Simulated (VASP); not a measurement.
# TiN (Fm-3m) in VASP: further runs

The runs below take TiN through single point, relaxation of cell and atoms, with LDA.

Program: VASP 6.6.1. These are calculated values, not measurements. Logs are shortened: lines on timing, memory, paths and dates and some standing lists are left out, and cuts for length are marked.

## Step 1: The cell of the first run

Symmetry: Fm-3m, No. 225, cubic system. Conventional cell: a = 4.173 Å, b = 4.173 Å, c = 4.173 Å, α = 90.00°, β = 90.00°, γ = 90.00°. Ti (site symmetry m-3m) has 6 N at 2.09 Å within 2.8 Å. Within 2.8 Å of N (site symmetry m-3m) lie 6 Ti at 2.09 Å.

## Step 2: Single point, LDA

Input file INCAR:

```
PREC = Accurate
ENCUT = 600
EDIFF = 1E-6
ISMEAR = 0
SIGMA = 0.1
LREAL = F
LASPH = T
NELM = 120
ALGO = Normal
ISIF = 2
LWAVE = F
LCHARG = F
NBANDS = 16
GGA_COMPAT = F
```

Input file KPOINTS:

```
regular mesh
0
Gamma
  8 8 8
```

Input file POSCAR:

```
TiN
1.0
    0.0000000000      2.0864398259      2.0864398259
    2.0864398259      0.0000000000      2.0864398259
    2.0864398259      2.0864398259      0.0000000000
Ti N
1 1
Direct
    0.0000000000      0.0000000000      0.0000000000
    0.5000000000      0.5000000000      0.5000000000
```

Potentials or basis: VASP PAW LDA potentials, release 64 (Ti_sv, N).

Run with:

```console
cat potpaw_LDA.64/Ti_sv/POTCAR potpaw_LDA.64/N/POTCAR > POTCAR
mpirun -np 1 vasp_std > vasp.out
```

OUTCAR:

```text
PREC = Accurate
   ENCUT = 600
   EDIFF = 1E-6
   ISMEAR = 0
   LREAL = F
   LASPH = T
   NELM = 120
   ISIF = 2

 ion  position               nearest neighbor table
   1  0.000  0.000  0.000-   2 2.09   2 2.09   2 2.09   2 2.09   2 2.09   2 2.09
   2  0.500  0.500  0.500-   1 2.09   1 2.09   1 2.09   1 2.09   1 2.09   1 2.09

  LATTYP: Found a face centered cubic cell.
 ALAT       =     4.1728796518

  Lattice vectors:

 A1 = (   0.0000000000,   2.0864398259,   2.0864398259)
 A2 = (   2.0864398259,   0.0000000000,   2.0864398259)
 A3 = (   2.0864398259,   2.0864398259,   0.0000000000)

Analysis of symmetry for initial positions (statically):
=====================================================================
 Subroutine PRICEL returns:
 Original cell was already a primitive cell.

 Routine SETGRP: Setting up the symmetry group for a
 face centered cubic supercell.

 Subroutine GETGRP returns: Found 48 space group operations
 (whereof 48 operations were pure point group operations)
 out of a pool of 48 trial point group operations.

The static configuration has the point symmetry O_h .

Analysis of symmetry for dynamics (positions and initial velocities):
=====================================================================
 Subroutine PRICEL returns:
 Original cell was already a primitive cell.

 Routine SETGRP: Setting up the symmetry group for a
 face centered cubic supercell.

 Subroutine GETGRP returns: Found 48 space group operations
 (whereof 48 operations were pure point group operations)
 out of a pool of 48 trial point group operations.

The dynamic configuration has the point symmetry O_h .

 Subroutine INISYM returns: Found 48 space group operations
 (whereof 48 operations are pure point group operations),
 and found     1 'primitive' translations

----------------------------------------------------------------------------------------

                                     Primitive cell

  volume of cell :      18.1655

  direct lattice vectors                    reciprocal lattice vectors
     0.000000000  2.086439826  2.086439826    -0.239642665  0.239642665  0.239642665
     2.086439826  0.000000000  2.086439826     0.239642665 -0.239642665  0.239642665
     2.086439826  2.086439826  0.000000000     0.239642665  0.239642665 -0.239642665

  length of vectors
     2.950671499  2.950671499  2.950671499     0.415073271  0.415073271  0.415073271

  position of ions in fractional coordinates (direct lattice)
     0.000000000  0.000000000  0.000000000
     0.500000000  0.500000000  0.500000000

  ion indices of the primitive-cell ions
   primitive index   ion index
                 1           1
                 2           2

----------------------------------------------------------------------------------------

 KPOINTS: regular mesh

Automatic generation of k-mesh.
 Grid dimensions read from file:
 generate k-points for:    8    8    8

 Generating k-lattice:

  Cartesian coordinates                     Fractional coordinates (reciprocal lattice)
    -0.029955333  0.029955333  0.029955333     0.125000000  0.000000000  0.000000000
     0.029955333 -0.029955333  0.029955333     0.000000000  0.125000000  0.000000000
     0.029955333  0.029955333 -0.029955333     0.000000000  0.000000000  0.125000000

  Length of vectors
     0.051884159  0.051884159  0.051884159

  Shift w.r.t. Gamma in fractional coordinates (k-lattice)
     0.000000000  0.000000000  0.000000000

 Subroutine IBZKPT returns following result:
 ===========================================

 Found     29 irreducible k-points:

 Following reciprocal coordinates:
            Coordinates               Weight
  0.000000  0.000000  0.000000      1.000000
  0.125000  0.000000  0.000000      8.000000
  0.250000  0.000000  0.000000      8.000000
  0.375000  0.000000  0.000000      8.000000
  0.500000  0.000000  0.000000      4.000000
  0.125000  0.125000  0.000000      6.000000
[... 16 lines left out ...]
  0.500000  0.250000  0.125000     48.000000
 -0.375000  0.250000  0.125000     24.000000
 [... further k-points ...]
   k-points           NKPTS =     29   k-points in BZ     NKDIM =     29   number of bands    NBANDS=     16
   number of dos      NEDOS =    301   number of ions     NIONS =      2
   total plane-waves  NPLWV =  13824
   dimension x,y,z NGX =    24 NGY =   24 NGZ =   24
   dimension x,y,z NGXF=    48 NGYF=   48 NGZF=   48
   ions per type =               1   1
   NGX,Y,Z   is equivalent  to a cutoff of  13.52, 13.52, 13.52 a.u.
   NGXF,Y,Z  is equivalent  to a cutoff of  27.04, 27.04, 27.04 a.u.
 SYSTEM =  unknown system
   PREC   = accura    normal or accurate (medium, high low for compatibility)
   ISTART =      0    job   : 0-new  1-cont  2-samecut
   ICHARG =      2    charge: 1-file 2-atom 10-const
   ISPIN  =      1    spin polarized calculation?
   LNONCOLLINEAR =      F non collinear calculations
   LSORBIT =      F    spin-orbit coupling
   LASPH  =      T    aspherical Exc in radial PAW
   ENCUT  =  600.0 eV  44.10 Ry    6.64 a.u.   5.89  5.89  5.89*2*pi/ulx,y,z
   NELM   =    120;   NELMIN=  2; NELMDL= -5     # of ELM steps
   EDIFF  = 0.1E-05   stopping-criterion for ELM
   LREAL  =      F    real-space projection
   EDIFFG = 0.1E-04   stopping-criterion for IOM
   NSW    =      0    number of steps for IOM
   IBRION =     -1    ionic relax: 0-MD 1-quasi-New 2-CG
   NFREE  =      0    steps in history (QN), initial steepest desc. (CG)
   ISIF   =      2    stress and relaxation
   ISYM   =      2    0-nonsym 1-usesym 2-fastsym
   POTIM  = 0.5000    time-step for ionic-motion
   TEBEG  =    0.0;   TEEND  =   0.0 temperature during run
   PSTRESS=    0.0 pullay stress
   NELECT =      17.0000    total number of electrons
   NUPDOWN=      -1.0000    fix difference up-down
   EMIN   =  10.00;   EMAX   =-10.00  energy-range for DOS
   EFERMI =   0.00;   METHOD = LEGACY
   ISMEAR =     0;   SIGMA  =   0.10  broadening in eV -4-tet -1-fermi 0-gaus
   EFERMI_NEDOS =   21; number of points for ismear=-14 and -15
   IALGO  =     38    algorithm
   IMIX   =      4    mixing-type and parameters
     AMIX     =   0.40;   BMIX     =  1.00
     AMIX_MAG =   1.60;   BMIX_MAG =  1.00
  volume/ion in A,a.u.               =       9.08        61.29
  Fermi-wavevector in a.u.,A,eV,Ry     =   1.601309  3.026036 34.887951  2.564192
  Thomas-Fermi vector in A             =   2.698308
   LORBIT       =      0    0 simple, 1 ext, 2 COOP (PROOUT), +10 PAW based schemes
   GGA     = CA    functional components
   LHFCALC =     F    Hartree Fock is set to
   AEXX    =    0.0000 exact exchange contribution
   IVDW    =     0    specifies the selected vdW correction
   LEPSILON=     F    determine dielectric tensor
   LRPA    =     F    only Hartree local field effects (RPA)
 non-spin polarized calculation
 Gauss-broadening in eV      SIGMA  =   0.10
  energy-cutoff  :      600.00
  volume of cell :       18.17
 maximum number of plane-waves:       620
   NGX = 11   NGY = 11   NGZ = 11

 number of electron      16.9999996 magnetization

 Free energy of the ion-electron system (eV)
  ---------------------------------------------------
  ext. energy  EPLUGINS =         0.00000000
  ---------------------------------------------------
  free energy    TOTEN  =       -21.66201058 eV

  energy without entropy =      -21.65358593  energy(sigma->0) =      -21.65779825

 E-fermi :  11.8721     XC(G=0): -13.6422

 val. band max:       11.8651118857   @ k =   0.3750   0.1250   0.0000
 cond. band min:      11.8968024391   @ k =  -0.3750   0.3750   0.1250
 fundamental gap:      0.0316905534
 Fermi energy:        11.8720803921

 k-point     1 :       0.0000    0.0000    0.0000
  band No.  band energies     occupation
      1     -45.2090      2.00000
      2     -21.5258      2.00000
      3     -21.5258      2.00000
      4     -21.5258      2.00000
      5      -5.2773      2.00000
      6       9.7892      2.00000
[... 8 lines left out ...]
     15      25.1836      0.00000
     16      32.3269      0.00000

 k-point     2 :       0.1250    0.0000    0.0000
  band No.  band energies     occupation
      1     -45.1904      2.00000
      2     -21.6494      2.00000
      3     -21.5356      2.00000
      4     -21.5356      2.00000
      5      -4.9471      2.00000
      6       8.3592      2.00000
[... 8 lines left out ...]
     15      25.4156      0.00000
     16      31.8166      0.00000

 k-point     3 :       0.2500    0.0000    0.0000
  band No.  band energies     occupation
      1     -45.1452      2.00000
      2     -21.9382      2.00000
      3     -21.5593      2.00000
      4     -21.5593      2.00000
      5      -4.0843      2.00000
      6       6.1620      2.00000
[... 8 lines left out ...]
     15      25.2098      0.00000
     16      29.9674      0.00000

 k-point     4 :       0.3750    0.0000    0.0000
  band No.  band energies     occupation
      1     -45.0996      2.00000
      2     -22.2149      2.00000
      3     -21.5829      2.00000
      4     -21.5829      2.00000
      5      -3.0545      2.00000
      6       4.2917      2.00000
[... 8 lines left out ...]
     15      25.6226      0.00000
     16      27.7686      0.00000

 k-point     5 :       0.5000    0.0000    0.0000
  band No.  band energies     occupation
      1     -45.0805      2.00000
      2     -22.3263      2.00000
      3     -21.5925      2.00000
      4     -21.5925      2.00000
      5      -2.5290      2.00000
      6       3.4889      2.00000
[... 8 lines left out ...]
     15      26.2406      0.00000
     16      26.7904      0.00000

 k-point     6 :       0.1250    0.1250    0.0000
  band No.  band energies     occupation
      1     -45.1842      2.00000
      2     -21.6407      2.00000
      3     -21.5629      2.00000
      4     -21.5629      2.00000
      5      -4.8622      2.00000
      6       7.5379      2.00000
[... 8 lines left out ...]
     15      25.6224      0.00000
     16      31.1979      0.00000

 k-point     7 :       0.2500    0.1250    0.0000
  band No.  band energies     occupation
      1     -45.1479      2.00000
      2     -21.8519      2.00000
      3     -21.5990      2.00000
      4     -21.5830      2.00000
      5      -4.2522      2.00000
      6       6.1622      2.00000
[... 8 lines left out ...]
     15      25.5965      0.00000
     16      29.9770      0.00000

 k-point     8 :       0.3750    0.1250    0.0000
  band No.  band energies     occupation
      1     -45.1025      2.00000
      2     -22.1154      2.00000
      3     -21.6226      2.00000
      4     -21.6192      2.00000
      5      -3.3878      2.00000
      6       4.8536      2.00000
[... 8 lines left out ...]
     15      25.3239      0.00000
     16      27.9355      0.00000

 k-point     9 :       0.5000    0.1250    0.0000
  band No.  band energies     occupation
      1     -45.0746      2.00000
      2     -22.2694      2.00000
      3     -21.6607      2.00000
      4     -21.6202      2.00000
      5      -2.7452      2.00000
      6       3.9427      2.00000
[... 8 lines left out ...]
     15      25.7912      0.00000
     16      26.6132      0.00000
[... 172 lines left out ...]
 k-point    19 :       0.5000    0.3750    0.0000
  band No.  band energies     occupation
      1     -45.0454      2.00000
      2     -22.1465      2.00000
      3     -21.8174      2.00000
      4     -21.7520      2.00000
      5      -3.6659      2.00000
      6       5.7902      2.00000
[... 8 lines left out ...]
     15      24.4845      0.00000
     16      26.2324      0.00000

 k-point    20 :      -0.3750    0.3750    0.0000
  band No.  band energies     occupation
      1     -45.0425      2.00000
      2     -22.0730      2.00000
      3     -21.9625      2.00000
      4     -21.7131      2.00000
      5      -3.3404      2.00000
      6       5.8558      2.00000
[... 8 lines left out ...]
     15      24.1014      0.00000
     16      25.2441      0.00000

 k-point    21 :       0.5000    0.5000    0.0000
  band No.  band energies     occupation
      1     -45.0393      2.00000
      2     -22.1878      2.00000
      3     -21.7789      2.00000
      4     -21.7789      2.00000
      5      -3.8402      2.00000
      6       5.9799      2.00000
[... 8 lines left out ...]
     15      24.0359      0.00000
     16      26.9366      0.00000

 k-point    22 :       0.3750    0.2500    0.1250
  band No.  band energies     occupation
      1     -45.1116      2.00000
      2     -21.9895      2.00000
      3     -21.7017      2.00000
      4     -21.5996      2.00000
      5      -3.7231      2.00000
      6       5.3134      2.00000
[... 8 lines left out ...]
     15      25.2911      0.00000
     16      27.5757      0.00000

 k-point    23 :       0.5000    0.2500    0.1250
  band No.  band energies     occupation
      1     -45.0750      2.00000
      2     -22.1334      2.00000
      3     -21.7733      2.00000
      4     -21.6368      2.00000
      5      -3.1655      2.00000
      6       4.7397      2.00000
[... 8 lines left out ...]
     15      24.9370      0.00000
     16      26.4473      0.00000

 k-point    24 :      -0.3750    0.2500    0.1250
  band No.  band energies     occupation
      1     -45.0598      2.00000
      2     -22.1956      2.00000
      3     -21.7916      2.00000
      4     -21.6599      2.00000
      5      -2.9230      2.00000
      6       4.5034      2.00000
[... 8 lines left out ...]
     15      25.1636      0.00000
     16      26.1847      0.00000

 [... further k-points ...]
[... 5 lines left out ...]
  --------------------------------------------------------------------------------------
  -------------------------------------------------------------------------------------
  Total        0.1043154      0.1043154      0.1043154     -0.0000000      0.0000000      0.0000000
  in kB        9.2004955      9.2004955      9.2004955     -0.0000000      0.0000000      0.0000000
  external PRESSURE =       9.2004955 kB  Pullay stress =       0.0000000 kB

 VOLUME and BASIS-vectors are now :
 -----------------------------------------------------------------------------
  energy-cutoff  :      600.00
  volume of cell :       18.17
      direct lattice vectors                 reciprocal lattice vectors
     0.000000000  2.086439826  2.086439826    -0.239642665  0.239642665  0.239642665
     2.086439826  0.000000000  2.086439826     0.239642665 -0.239642665  0.239642665
     2.086439826  2.086439826  0.000000000     0.239642665  0.239642665 -0.239642665

 POSITION                                       TOTAL-FORCE (eV/Angst)
 -----------------------------------------------------------------------------------
      0.00000      0.00000      0.00000        -0.000000      0.000000     -0.000000
      2.08644      2.08644      2.08644         0.000000     -0.000000      0.000000
 -----------------------------------------------------------------------------------
    total drift:                                0.000000     -0.000000     -0.000000

  FREE ENERGIE OF THE ION-ELECTRON SYSTEM (eV)
  ---------------------------------------------------
  free  energy   TOTEN  =       -21.6620105796 eV

  energy  without entropy=      -21.6535859298  energy(sigma->0) =      -21.65779825
```

Wall time 15 s (1 thread of AMD EPYC 7R13, shared host); peak memory 0.13 GiB.

What came out:

- Free energy: -21.6620 eV
- Pressure: 0.9 GPa
- Band gap on the k mesh: zero (an odd number of electrons rules out a gap without spin polarisation)

Levels at points of the mesh, in eV from the Fermi level:
```tsv
k point	band 5	band 6	band 7	band 8	band 9	band 10	band 11	band 12	band 13	band 14
(0.00, 0.00, 0.00)	-17.15	-2.08	-2.08	-2.08	-0.70	-0.70	-0.70	0.59	0.59	6.12
(0.50, 0.00, 0.00)	-14.40	-8.38	-5.75	-5.75	1.81	1.81	2.55	6.13	6.13	6.34
(0.50, 0.50, 0.00)	-15.71	-5.89	-3.33	-3.27	-3.27	1.75	2.58	2.58	4.04	11.25
```

Caveat: an odd number of electrons without spin polarisation forces a metal; a magnetic or distorted state may lie lower.

## Step 3: Single point, LDA

Input file INCAR:

```
ALGO     = Normal         # electronic algorithm
EDIFF    = 1E-6           # SCF threshold, eV
ENCUT    = 600            # plane-wave cutoff, eV
GGA      = CA             # functional
GGA_COMPAT= False        
ISIF     = 2              # what is computed and relaxed
ISMEAR   = 0              # smearing method
LASPH    = True           # aspherical terms in the spheres
LCHARG   = True           # write CHGCAR
LELF     = True           # ELF
LREAL    = False          # projectors in reciprocal space
LVHAR    = True         
LWAVE    = False          # write WAVECAR
NBANDS   = 16             # bands
NELM     = 120            # most SCF steps
PREC     = Accurate       # precision mode
SIGMA    = 0.1            # smearing width, eV
```

Input file KPOINTS:

```
k-points
0
Gamma
  18 18 18
```

Input file POSCAR:

```
TiN
1.0
    0.0000000000      2.0858878511      2.0858878511
    2.0858878511      0.0000000000      2.0858878511
    2.0858878511      2.0858878511      0.0000000000
Ti N
1 1
Direct
    0.0000000000      0.0000000000      0.0000000000
    0.5000000000      0.5000000000      0.5000000000
```

Potentials or basis: VASP PAW LDA potentials, release 64 (Ti_sv, N).

Run with:

```console
cat potpaw_LDA.64/Ti_sv/POTCAR potpaw_LDA.64/N/POTCAR > POTCAR
mpirun -np 1 vasp_std > vasp.out
```

Run time: 83 s. Hardware: 1 thread of AMD EPYC 7R13, shared host; peak memory 0.18 GiB.

The run converged. Its results:

```yaml
Free_energy: -21.6736 eV
Pressure: 1.0 GPa
Band_gap_on_the_k_mesh: zero (an odd number of electrons rules out a gap without spin polarisation)
```

Levels at points of the mesh, in eV from the Fermi level:
```tsv
k point	band 6	band 7	band 8	band 9	band 10	band 11	band 12	band 13
(0.00, 0.00, 0.00)	-2.05	-2.05	-2.05	-0.68	-0.68	-0.68	0.61	0.61
(0.50, 0.00, 0.00)	-8.36	-5.73	-5.73	1.83	1.83	2.57	6.16	6.16
(0.50, 0.50, 0.00)	-5.87	-3.32	-3.24	-3.24	1.77	2.60	2.60	4.07
```

Caveat: an odd number of electrons without spin polarisation forces a metal; a magnetic or distorted state may lie lower.

## Step 4: Relaxation of cell and atoms, LDA

Input file INCAR:

```
PREC = Accurate
ENCUT = 600
EDIFF = 1E-7
ISMEAR = 0
SIGMA = 0.1
LREAL = False
LASPH = True
NELM = 120
ALGO = Normal
ISIF = 3
LWAVE = False
LCHARG = False
GGA = CA
IBRION = 2
NSW = 100
EDIFFG = -0.002
GGA_COMPAT = False
NELMIN = 4
```

Input file KPOINTS:

```
regular mesh
0
Gamma
  18 18 18
```

Input file POSCAR:

```
TiN
1.0
    0.0000000000      2.0864398259      2.0864398259
    2.0864398259      0.0000000000      2.0864398259
    2.0864398259      2.0864398259      0.0000000000
Ti N
1 1
Direct
    0.0000000000      0.0000000000      0.0000000000
    0.5000000000      0.5000000000      0.5000000000
```

Run with:

```console
cat potpaw_LDA.64/Ti_sv/POTCAR potpaw_LDA.64/N/POTCAR > POTCAR
mpirun -np 1 vasp_std > vasp.out
```

It took 2 min on 1 thread of AMD EPYC 7R13, shared host; peak memory 0.18 GiB.

The run converged. Its results:

```yaml
Free_energy: -21.6738 eV
Relaxed_volume: 9.10 Å³/atom
Relaxed_cell: a = 2.953 Å, b = 2.953 Å, c = 2.953 Å, α = 60.00°, β = 60.00°, γ = 60.00°
Space_group_after_relaxing_to_0.1_Å: Fm-3m (No. 225)
Energy_gained_by_relaxing: 0.0 meV/atom
Ionic_steps: 3
Pressure_after_relaxing: 0.0 GPa
Band_gap_on_the_k_mesh: zero (an odd number of electrons rules out a gap without spin polarisation)
```

Final structure:
```
Ti N
1.0
     0.00000    2.08798    2.08798
     2.08798    0.00000    2.08798
     2.08798    2.08798    0.00000
Ti N
1 1
Direct
  0.00000 0.00000 0.00000
  0.50000 0.50000 0.50000
```

Levels at points of the mesh, in eV from the Fermi level:
| k point | band 6 | band 7 | band 8 | band 9 | band 10 | band 11 | band 12 |
| --- | --- | --- | --- | --- | --- | --- | --- |
| (0.00, 0.00, 0.00) | -2.05 | -2.05 | -2.05 | -0.68 | -0.68 | -0.68 | 0.61 |
| (0.50, 0.00, 0.00) | -8.34 | -5.72 | -5.72 | 1.82 | 1.82 | 2.56 | 6.14 |
| (0.50, 0.50, 0.00) | -5.86 | -3.30 | -3.24 | -3.24 | 1.76 | 2.59 | 2.59 |

Caveat: an odd number of electrons without spin polarisation forces a metal; a magnetic or distorted state may lie lower.

## Step 5: The runs side by side

```tsv
task	cell	k mesh	gap on the mesh (eV)	pressure (GPa)
single point	a = 2.951 Å, angles 60.0°, 2 atoms	8 × 8 × 8	none	0.9
single point	a = 2.950 Å, angles 60.0°, 2 atoms	18 × 18 × 18	none	1.0
relaxation of cell and atoms	relaxed from a = 2.951 Å, angles 60.0°, 2 atoms	18 × 18 × 18	none	0.0
```

Alike in all rows: level LDA; potentials or basis VASP PAW LDA potentials, release 64 (Ti_sv, N); no spin polarisation; cutoff (eV) 600; smearing gaussian 0.1 eV.

Caveats: an odd number of electrons without spin polarisation forces a metal; a magnetic or distorted state may lie lower.

Absolute energies hang on the potentials; compare differences alone.

The gap in the log of VASP goes by the Fermi energy; the results here count the filled bands.